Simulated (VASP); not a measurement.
# SnO3 in VASP: settings compared, part 2 of 2

VASP 6.6.1.

## (3) Single point, r2SCAN

This run uses another cell than the first one, of 14.12 Å³/atom.

File POSCAR:

```
SnO3
1.0
    3.4401125161      0.0010705505     -0.0054596604
    0.1951043583      4.0879901670      0.1352264876
    0.1332510228      1.4680419225      8.0808917768
Sn O
2 6
Direct
    0.2517763036      0.3101930953      0.3586822134
    0.7482236964      0.6898069047      0.6413177866
    0.8386270990      0.5484067100      0.1969798568
    0.6672068037      0.2109926536      0.1960736572
    0.7495655306      0.2344434949      0.5362274007
    0.1613729010      0.4515932900      0.8030201432
    0.3327931963      0.7890073464      0.8039263428
    0.2504344694      0.7655565051      0.4637725993
```

File INCAR.step1:

```
PREC     = Accurate       # precision mode
ENCUT    = 520            # plane-wave cutoff, eV
ISMEAR   = 0              # smearing method
SIGMA    = 0.02           # smearing width, eV
LREAL    = F              # projectors in reciprocal space
LASPH    = T              # aspherical terms in the spheres
NELM     = 60             # most SCF steps
NBANDS   = 42             # bands
GGA      = PE             # functional
ALGO     = Normal         # electronic algorithm
EDIFF    = 1E-4           # SCF threshold, eV
LWAVE    = T              # write WAVECAR
LCHARG   = F              # write CHGCAR
```

File INCAR.step2:

```
PREC     = Accurate       # precision mode
ENCUT    = 520            # plane-wave cutoff, eV
EDIFF    = 1E-6           # SCF threshold, eV
ISMEAR   = 0              # smearing method
SIGMA    = 0.02           # smearing width, eV
LREAL    = F              # projectors in reciprocal space
LASPH    = T              # aspherical terms in the spheres
NELM     = 60             # most SCF steps
ALGO     = Normal         # electronic algorithm
ISIF     = 2              # what is computed and relaxed
LWAVE    = F              # write WAVECAR
LCHARG   = F              # write CHGCAR
METAGGA  = R2SCAN         # meta-GGA
LMIXTAU  = T            
NBANDS   = 42             # bands
ISTART   = 1
```

File KPOINTS:

```
regular mesh
0
Gamma
  8 8 4
```

Potentials or basis: VASP PAW PBE potentials, release 64 (Sn_d, O).

Run with:

```console
$ cat potpaw_PBE.64/Sn_d/POTCAR potpaw_PBE.64/O/POTCAR > POTCAR
$ cp INCAR.step1 INCAR
$ mpirun -np 1 vasp_std > vasp.out
$ cp INCAR.step2 INCAR
$ mpirun -np 1 vasp_std > vasp.out
```

OUTCAR:

```text
PREC = Accurate
   ENCUT = 520
   EDIFF = 1E-6
   ISMEAR = 0
   LREAL = F
   LASPH = T
   NELM = 60
   ISIF = 2
   METAGGA = R2SCAN
   ISTART = 1

 ion  position               nearest neighbor table
   1  0.252  0.310  0.359-   4 2.03   3 2.03   8 2.21   8 2.21   5 2.23   5 2.23   3 2.52   4 2.53
                             2 3.46   2 3.46   2 3.55   2 3.56
   2  0.748  0.690  0.641-   7 2.03   6 2.03   5 2.21   5 2.21   8 2.23   8 2.23   6 2.52   7 2.53
                             1 3.46   1 3.46   1 3.55   1 3.56
   3  0.839  0.548  0.197-   4 1.53   1 2.03   1 2.52
   4  0.667  0.211  0.196-   3 1.53   1 2.03   1 2.53
   5  0.750  0.234  0.536-   2 2.21   2 2.21   1 2.23   1 2.23
   6  0.161  0.452  0.803-   7 1.53   2 2.03   2 2.52
   7  0.333  0.789  0.804-   6 1.53   2 2.03   2 2.53
   8  0.250  0.766  0.464-   1 2.21   1 2.21   2 2.23   2 2.23

  LATTYP: Found a triclinic cell.
 ALAT       =     4.0948767404
 B/A-ratio  =     2.0432099711
 C/A-ratio  =     0.8401027023
 COS(alpha) =     0.0089974369
 COS(beta)  =     0.0479041665
 COS(gamma) =     0.2816043130

  Lattice vectors:

 A1 = (  -0.1951043583,  -4.0879901670,  -0.1352264876)
[... 189 lines left out ...]

 E-fermi :   2.9293     XC(G=0): -10.2225

 val. band max:        2.7976198895   @ k =   0.0000   0.0000   0.0000
 cond. band min:       3.8353507369   @ k =   0.0000   0.0000   0.0000
 fundamental gap:      1.0377308474
 Fermi energy:         2.9292893790

 k-point     1 :       0.0000    0.0000    0.0000
  band No.  band energies     occupation
      1     -20.1343      2.00000
      2     -19.9280      2.00000
      3     -19.3660      2.00000
      4     -19.2904      2.00000
      5     -19.2251      2.00000
      6     -19.1830      2.00000
[... 1069 lines left out ...]
     41      12.3093      0.00000
     42      13.5524      0.00000

 [... further k-points ...]
[... 5 lines left out ...]
  --------------------------------------------------------------------------------------
  -------------------------------------------------------------------------------------
  Total       -3.9444160     -3.0058516     -3.5739079      0.2298010      0.0584138      0.0088238
  in kB      -55.9461524    -42.6338986    -50.6910024      3.2594136      0.8285202      0.1251532
  external PRESSURE =     -49.7570178 kB  Pullay stress =       0.0000000 kB

 VOLUME and BASIS-vectors are now :
 -----------------------------------------------------------------------------
  energy-cutoff  :      520.00
  volume of cell :      112.96
      direct lattice vectors                 reciprocal lattice vectors
     3.440112516  0.001070550 -0.005459660     0.290688831 -0.013797839 -0.002286725
     0.195104358  4.087990167  0.135226488    -0.000147540  0.246104887 -0.044707025
     0.133251023  1.468041923  8.080891777     0.000198866 -0.004127667  0.124495305

 POSITION                                       TOTAL-FORCE (eV/Angst)
 -----------------------------------------------------------------------------------
      0.97445      1.79490      2.93904         0.000987      0.007969     -0.127520
      2.79401      3.76221      5.27161        -0.000987     -0.007969      0.127520
      3.01822      2.53195      1.66135         0.110719     -0.032667      0.312704
      2.36256      1.15109      1.60934        -0.108432      0.011275      0.315789
      2.69578      1.74641      4.36081        -0.001373      0.003555     -0.109555
      0.75025      3.02515      6.54931        -0.110719      0.032667     -0.312704
      1.40591      4.40601      6.60132         0.108432     -0.011275     -0.315789
      1.07268      3.81069      3.84985         0.001373     -0.003555      0.109555
 -----------------------------------------------------------------------------------
    total drift:                                0.000000      0.000000      0.000000

  FREE ENERGIE OF THE ION-ELECTRON SYSTEM (eV)
  ---------------------------------------------------
  free  energy   TOTEN  =       -91.8905112823 eV

  energy  without entropy=      -91.8905112823  energy(sigma->0) =      -91.89051128
```

OUTCAR.step1:

```text
PREC = Accurate
   ENCUT = 520
   ISMEAR = 0
   LREAL = F
[... 1332 lines left out ...]
      2.69578      1.74641      4.36081        -0.000654     -0.001092      0.007853
      0.75025      3.02515      6.54931        -0.018681     -0.178441      0.046136
      1.40591      4.40601      6.60132         0.018610      0.173933      0.058443
      1.07268      3.81069      3.84985         0.000654      0.001092     -0.007853
 -----------------------------------------------------------------------------------
    total drift:                                0.000000      0.000000      0.000000

  FREE ENERGIE OF THE ION-ELECTRON SYSTEM (eV)
  ---------------------------------------------------
  free  energy   TOTEN  =       -43.2455039123 eV

  energy  without entropy=      -43.2455039123  energy(sigma->0) =      -43.24550391
```

OSZICAR.step1:

```text
N       E                     dE             d eps       ncg     rms          rms(c)
DAV:   1     0.843708523988E+03    0.84371E+03   -0.31157E+04 12412   0.212E+03
DAV:   2     0.946724708634E+02   -0.74904E+03   -0.70427E+03 12424   0.624E+02
DAV:   3    -0.407531983171E+02   -0.13543E+03   -0.13034E+03 13260   0.216E+02
DAV:   4    -0.488087374533E+02   -0.80555E+01   -0.79660E+01 12794   0.601E+01
DAV:   5    -0.490671480953E+02   -0.25841E+00   -0.25785E+00 13874   0.108E+01    0.161E+01
DAV:   6    -0.434163781226E+02    0.56508E+01   -0.14312E+01 18006   0.536E+01    0.681E+00
DAV:   7    -0.433053522784E+02    0.11103E+00   -0.19337E+00 15032   0.853E+00    0.346E+00
DAV:   8    -0.432484613791E+02    0.56891E-01   -0.24559E-01 14606   0.396E+00    0.105E+00
DAV:   9    -0.432439331189E+02    0.45283E-02   -0.32923E-02 17230   0.203E+00    0.215E-01
DAV:  10    -0.432451436583E+02   -0.12105E-02   -0.80406E-03 15208   0.575E-01    0.129E-01
DAV:  11    -0.432454704813E+02   -0.32682E-03   -0.10211E-03 12444   0.235E-01    0.466E-02
DAV:  12    -0.432455039123E+02   -0.33431E-04   -0.10514E-04  9010   0.852E-02
   1 F= -.43245504E+02 E0= -.43245504E+02  d E =-.810925E-23
```

Wall time 31 min (1 thread of Oxide Virtual Turin-like, shared host); peak memory 0.53 GiB.

What came out:

```
Free energy            : -91.8905 eV
Pressure               : -5.0 GPa
Largest force          : 0.334 eV/Å
Band gap on the k mesh : 1.04 eV
```

Forces on the atoms (eV/Å):
```
Sn   0.001  0.008 -0.128
Sn  -0.001 -0.008  0.128
O    0.111 -0.033  0.313
O   -0.108  0.011  0.316
O   -0.001  0.004 -0.110
O   -0.111  0.033 -0.313
O    0.108 -0.011 -0.316
O    0.001 -0.004  0.110
```

Stress tensor (GPa, compression positive):
```
-5.59  0.33  0.01
 0.33 -4.26  0.08
 0.01  0.08 -5.07
```

Levels at points of the mesh, in eV from the valence-band top:
```csv
k point,band 30,band 31,band 32,band 33,band 34,band 35
"(0.00, 0.00, 0.00)",-1.40,-0.39,0.00,1.04,2.78,5.15
"(0.50, 0.00, 0.00)",-0.66,-0.29,-0.26,3.48,3.49,4.96
"(0.00, 0.50, 0.00)",-0.91,-0.48,-0.30,3.33,3.38,4.08
"(0.50, 0.50, 0.00)",-0.37,-0.29,-0.26,3.80,3.96,4.62
"(0.00, 0.00, 0.50)",-1.37,-0.30,-0.10,1.17,2.73,5.14
"(0.50, 0.00, 0.50)",-0.67,-0.30,-0.27,3.48,3.49,4.98
"(0.00, 0.50, 0.50)",-0.90,-0.50,-0.31,3.35,3.42,4.04
"(0.50, 0.50, 0.50)",-0.33,-0.30,-0.24,3.79,3.95,4.63
```

Caveat: the cell stands under tension; the PAW data sets were made with another functional, which shifts forces and pressure a little; spin-orbit coupling is left out, which moves the levels of the heavy elements. A k mesh can miss the band edges.
